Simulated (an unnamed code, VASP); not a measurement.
**HfBF in VASP and in the unnamed code**

```
CELL_PARAMETERS angstrom
4.44701 0.00000 0.00000
0.00000 4.44701 0.00000
0.00000 0.00000 4.22443
ATOMIC_POSITIONS crystal
Hf 0.50000 0.50000 0.00000
Hf 0.00000 0.00000 0.00000
B 0.50000 0.00000 0.25529
B 0.00000 0.50000 0.74471
F 0.00000 0.50000 0.37825
F 0.50000 0.00000 0.62175
```

Change from the starting cell: species swapped into the TmTiGe type (P4/nmm, No. 129).

Alike in both runs: functional PBE; k mesh 6 × 6 × 4; occupations gaussian, width 0.1 eV; no spin polarisation.

The unnamed code relaxed the structure, and its values are those at the end. VASP's run is a single point on that final structure, the one shown.

```csv
,VASP,unnamed code
version,VASP 6.6.1,unnamed code
potentials or method,"VASP PAW PBE potentials, release 64 (Hf_pv, B, F)","scalar-relativistic, plane waves, PAW"
plane-wave cutoff (eV),520,420
valence electrons in the cell,40,72
```

|  | VASP | unnamed code | unnamed code less VASP |
| --- | --- | --- | --- |
| gap on the k mesh at the Fermi level (eV) | none | none | - |
| pressure (GPa) | -0.5 | 0.0 | +0.54 |
| rms of the force components (eV/Å) | 0.052 | 0.006 | -0.0459 |

A gap of «none» marks a metal or a gap that the smearing closes. VASP's potentials hold 40 valence electrons a cell and the unnamed code's 72, so a difference there can come from the potentials and not from the codes.

The k mesh is coarse, so the values compare programs but aren't converged. Neither program's run includes spin-orbit coupling.

Time and hardware:

- unnamed code: 263 s of wall time on 1 thread of an Arm Neoverse V1, started by `dft run input.yaml --threads 1 --pin off --max-ram 2560MiB --backend cpu --events-out ev --progress --plain --runs-dir out`.

Each time is that of a single run on a shared host, so it is rough. The unnamed code's time covers its whole relaxation, of 27 steps. The unnamed code was a development build.
